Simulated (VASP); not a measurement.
# YS2 (Fd-3m) in VASP: single point with PBE

Aim: the single point of YS2 with PBE.

All numbers are computed with VASP 6.6.1; they aren't measurements. Logs are shortened: lines on timing, memory, paths and dates and some standing lists are left out, and cuts for length are marked.

### Step 1. The cell of the first run

The structure is cubic, space group Fd-3m (No. 227). Conventional cell: a = 7.670 Å, b = 7.670 Å, c = 7.670 Å, α = 90.00°, β = 90.00°, γ = 90.00°. Within 4.2 Å of Y (site symmetry -43m) lie 12 S at 3.18 Å and 4 Y at 3.32 Å. S (site symmetry -3m) has 6 S at 2.71 Å and 6 Y at 3.18 Å within 3.6 Å.

### Step 2. Single point, PBE

INCAR reads:

```
SYSTEM = YS2
ALGO = Normal
EDIFF = 1E-6
ENCUT = 500
GGA = PE
GGA_COMPAT = .FALSE.
ISIF = 2
ISMEAR = 0
LASPH = .TRUE.
LCHARG = .FALSE.
LREAL = .FALSE.
LWAVE = .FALSE.
NBANDS = 32
NELM = 120
PREC = Accurate
SIGMA = 0.01
```

KPOINTS reads:

```
k-points
0
G
  4 4 4
  0 0 0
```

POSCAR reads:

```
YS2
1.0
    0.0000000000      3.8348023928      3.8348023928
    3.8348023928      0.0000000000      3.8348023928
    3.8348023928      3.8348023928      0.0000000000
Y S
2 4
Direct
    0.0000000000      0.0000000000      0.0000000000
    0.2500000000      0.2500000000      0.2500000000
    0.6250000000      0.6250000000      0.6250000000
    0.1250000000      0.6250000000      0.6250000000
    0.6250000000      0.1250000000      0.6250000000
    0.6250000000      0.6250000000      0.1250000000
```

Potentials or basis: VASP PAW PBE potentials, release 64 (Y_sv, S).

On the command line:

```console
$ cat potpaw_PBE.64/Y_sv/POTCAR potpaw_PBE.64/S/POTCAR > POTCAR
$ mpirun -np 1 vasp_std > vasp.out
```

OUTCAR:

```text
SYSTEM = YS2
   EDIFF = 1E-6
   ENCUT = 500
   GGA = PE
   ISIF = 2
   ISMEAR = 0
   LASPH = .TRUE.
   LREAL = .FALSE.
   NELM = 120
   PREC = Accurate

 ion  position               nearest neighbor table
   1  0.000  0.000  0.000-   3 3.18   5 3.18   6 3.18   3 3.18   4 3.18   6 3.18   3 3.18   4 3.18
                             5 3.18   4 3.18   5 3.18   6 3.18   2 3.32   2 3.32   2 3.32   2 3.32
   2  0.250  0.250  0.250-   4 3.18   5 3.18   6 3.18   3 3.18   4 3.18   5 3.18   3 3.18   4 3.18
                             6 3.18   3 3.18   5 3.18   6 3.18   1 3.32   1 3.32   1 3.32   1 3.32
   3  0.625  0.625  0.625-   4 2.71   5 2.71   6 2.71   6 2.71   5 2.71   4 2.71   1 3.18   2 3.18
                             1 3.18   2 3.18   1 3.18   2 3.18
   4  0.125  0.625  0.625-   3 2.71   6 2.71   5 2.71   3 2.71   5 2.71   6 2.71   2 3.18   1 3.18
                             1 3.18   2 3.18   2 3.18   1 3.18
   5  0.625  0.125  0.625-   3 2.71   6 2.71   3 2.71   4 2.71   6 2.71   4 2.71   2 3.18   1 3.18
                             2 3.18   2 3.18   1 3.18   1 3.18
   6  0.625  0.625  0.125-   3 2.71   3 2.71   4 2.71   5 2.71   5 2.71   4 2.71   1 3.18   2 3.18
                             1 3.18   2 3.18   1 3.18   2 3.18

  LATTYP: Found a face centered cubic cell.
 ALAT       =     7.6696047856

  Lattice vectors:

 A1 = (   0.0000000000,   3.8348023928,   3.8348023928)
 A2 = (   3.8348023928,   0.0000000000,   3.8348023928)
 A3 = (   3.8348023928,   3.8348023928,   0.0000000000)

Analysis of symmetry for initial positions (statically):
=====================================================================
 Subroutine PRICEL returns:
 Original cell was already a primitive cell.

 Routine SETGRP: Setting up the symmetry group for a
 face centered cubic supercell.

 Subroutine GETGRP returns: Found 48 space group operations
 (whereof 24 operations were pure point group operations)
 out of a pool of 48 trial point group operations.

The static configuration has the point symmetry T_d .
 The point group associated with its full space group is O_h .

Analysis of symmetry for dynamics (positions and initial velocities):
=====================================================================
 Subroutine PRICEL returns:
 Original cell was already a primitive cell.

 Routine SETGRP: Setting up the symmetry group for a
 face centered cubic supercell.

 Subroutine GETGRP returns: Found 48 space group operations
 (whereof 24 operations were pure point group operations)
 out of a pool of 48 trial point group operations.

The dynamic configuration has the point symmetry T_d .
 The point group associated with its full space group is O_h .

[... 94 lines left out ...]
   NFREE  =      0    steps in history (QN), initial steepest desc. (CG)
   ISIF   =      2    stress and relaxation
   ISYM   =      2    0-nonsym 1-usesym 2-fastsym
   POTIM  = 0.5000    time-step for ionic-motion
   TEBEG  =    0.0;   TEEND  =   0.0 temperature during run
   PSTRESS=    0.0 pullay stress
   NELECT =      46.0000    total number of electrons
   NUPDOWN=      -1.0000    fix difference up-down
   EMIN   =  10.00;   EMAX   =-10.00  energy-range for DOS
   EFERMI =   0.00;   METHOD = LEGACY
   ISMEAR =     0;   SIGMA  =   0.01  broadening in eV -4-tet -1-fermi 0-gaus
   EFERMI_NEDOS =   21; number of points for ismear=-14 and -15
   IALGO  =     38    algorithm
   IMIX   =      4    mixing-type and parameters
     AMIX     =   0.40;   BMIX     =  1.00
     AMIX_MAG =   1.60;   BMIX_MAG =  1.00
  volume/ion in A,a.u.               =      18.80       126.85
  Fermi-wavevector in a.u.,A,eV,Ry     =   1.214063  2.294246 20.054284  1.473948
  Thomas-Fermi vector in A             =   2.349495
   LORBIT       =      0    0 simple, 1 ext, 2 COOP (PROOUT), +10 PAW based schemes
   GGA     = PE    functional components
   LHFCALC =     F    Hartree Fock is set to
   AEXX    =    0.0000 exact exchange contribution
   IVDW    =     0    specifies the selected vdW correction
   LEPSILON=     F    determine dielectric tensor
   LRPA    =     F    only Hartree local field effects (RPA)
 non-spin polarized calculation
 Gauss-broadening in eV      SIGMA  =   0.01
  energy-cutoff  :      500.00
  volume of cell :      112.79
 maximum number of plane-waves:      2884
   NGX = 19   NGY = 19   NGZ = 19

 number of electron      46.0000000 magnetization

 Free energy of the ion-electron system (eV)
  ---------------------------------------------------
  ext. energy  EPLUGINS =         0.00000000
  ---------------------------------------------------
  free energy    TOTEN  =       -29.74698648 eV

  energy without entropy =      -29.74463891  energy(sigma->0) =      -29.74581269

 E-fermi :   7.2578     XC(G=0): -10.8299

 val. band max:        7.2573048252   @ k =   0.5000   0.2500   0.0000
 cond. band min:       7.2680316854   @ k =   0.2500   0.2500   0.0000
 fundamental gap:      0.0107268602
 Fermi energy:         7.2577859008

 k-point     1 :       0.0000    0.0000    0.0000
  band No.  band energies     occupation
      1     -36.3508      2.00000
      2     -36.2418      2.00000
      3     -16.4590      2.00000
      4     -16.4590      2.00000
      5     -16.4590      2.00000
      6     -16.1647      2.00000
[... 269 lines left out ...]
     31      10.3962      0.00000
     32      10.3962      0.00000

------------------------ aborting loop because EDIFF is reached ----------------------------------------

  FORCE on cell =-STRESS in cart. coord.  units (eV):
  Direction    XX          YY          ZZ          XY          YZ          ZX
  --------------------------------------------------------------------------------------
  -------------------------------------------------------------------------------------
  Total        2.4051686      2.4051686      2.4051686     -0.0000000     -0.0000000      0.0000000
  in kB       34.1662370     34.1662370     34.1662370     -0.0000000     -0.0000000      0.0000000
  external PRESSURE =      34.1662370 kB  Pullay stress =       0.0000000 kB

 VOLUME and BASIS-vectors are now :
 -----------------------------------------------------------------------------
  energy-cutoff  :      500.00
  volume of cell :      112.79
      direct lattice vectors                 reciprocal lattice vectors
     0.000000000  3.834802393  3.834802393    -0.130384815  0.130384815  0.130384815
     3.834802393  0.000000000  3.834802393     0.130384815 -0.130384815  0.130384815
     3.834802393  3.834802393  0.000000000     0.130384815  0.130384815 -0.130384815

 POSITION                                       TOTAL-FORCE (eV/Angst)
 -----------------------------------------------------------------------------------
      0.00000      0.00000      0.00000        -0.000000     -0.000000     -0.000000
      1.91740      1.91740      1.91740         0.000000      0.000000      0.000000
      4.79350      4.79350      4.79350        -0.000000     -0.000000     -0.000000
      4.79350      2.87610      2.87610        -0.000000     -0.000000     -0.000000
      2.87610      4.79350      2.87610        -0.000000     -0.000000     -0.000000
      2.87610      2.87610      4.79350        -0.000000     -0.000000     -0.000000
 -----------------------------------------------------------------------------------
    total drift:                                0.000000      0.000000      0.000000

  FREE ENERGIE OF THE ION-ELECTRON SYSTEM (eV)
  ---------------------------------------------------
  free  energy   TOTEN  =       -29.7469864761 eV

  energy  without entropy=      -29.7446389066  energy(sigma->0) =      -29.74581269
```

OSZICAR:

```text
N       E                     dE             d eps       ncg     rms          rms(c)
DAV:   1     0.237702607982E+03    0.23770E+03   -0.21375E+04   512   0.131E+03
DAV:   2    -0.122994601345E+02   -0.25000E+03   -0.23948E+03   640   0.288E+02
DAV:   3    -0.317288657330E+02   -0.19429E+02   -0.18522E+02   816   0.596E+01
DAV:   4    -0.324658746352E+02   -0.73701E+00   -0.73260E+00   744   0.107E+01
DAV:   5    -0.324847075749E+02   -0.18833E-01   -0.18823E-01   744   0.148E+00    0.263E+01
DAV:   6    -0.302956011621E+02    0.21891E+01   -0.16031E+01   608   0.979E+00    0.277E+01
DAV:   7    -0.297790683034E+02    0.51653E+00   -0.16930E+00   672   0.453E+00    0.170E+01
DAV:   8    -0.298109781650E+02   -0.31910E-01   -0.35279E-01   624   0.270E+00    0.192E+00
DAV:   9    -0.297467538614E+02    0.64224E-01   -0.13185E-01   656   0.131E+00    0.606E-01
DAV:  10    -0.297474938366E+02   -0.73998E-03   -0.89405E-03   656   0.443E-01    0.495E-01
DAV:  11    -0.297484062979E+02   -0.91246E-03   -0.31394E-03   632   0.184E-01    0.503E-01
DAV:  12    -0.297470064482E+02    0.13998E-02   -0.15897E-03   648   0.119E-01    0.148E-01
DAV:  13    -0.297470201717E+02   -0.13723E-04   -0.79218E-05   696   0.381E-02    0.987E-02
DAV:  14    -0.297471090207E+02   -0.88849E-04   -0.31644E-05   704   0.204E-02    0.149E-01
DAV:  15    -0.297469910669E+02    0.11795E-03   -0.81573E-05   680   0.264E-02    0.248E-02
DAV:  16    -0.297469884034E+02    0.26635E-05   -0.60280E-06   608   0.970E-03    0.196E-02
DAV:  17    -0.297469869801E+02    0.14234E-05   -0.60078E-07   392   0.321E-03    0.157E-02
DAV:  18    -0.297469864761E+02    0.50393E-06   -0.16920E-06   480   0.449E-03
   1 F= -.29746986E+02 E0= -.29745813E+02  d E =-.234757E-02
```

stdout:

```text
POSCAR found type information on POSCAR Y S
 POSCAR found :  2 types and       6 ions
 scaLAPACK will be used
 LDA part: xc-table for (Slater+PW92), standard interpolation
 POSCAR, INCAR and KPOINTS ok, starting setup
 FFT: planning ... GRIDC
 FFT: planning ... GRID_SOFT
 FFT: planning ... GRID
 WAVECAR not read
 entering main loop
```

Run time: 51 s. Hardware: 1 thread of Intel Xeon (Emerald Rapids), shared host; peak memory 0.25 GiB.

What came out:

- Free energy: -29.7470 eV
- Pressure: 3.4 GPa
- Band gap on the k mesh: zero (bands 23 and 24 overlap by 0.74 eV)

Caveat: the cell stands under pressure.
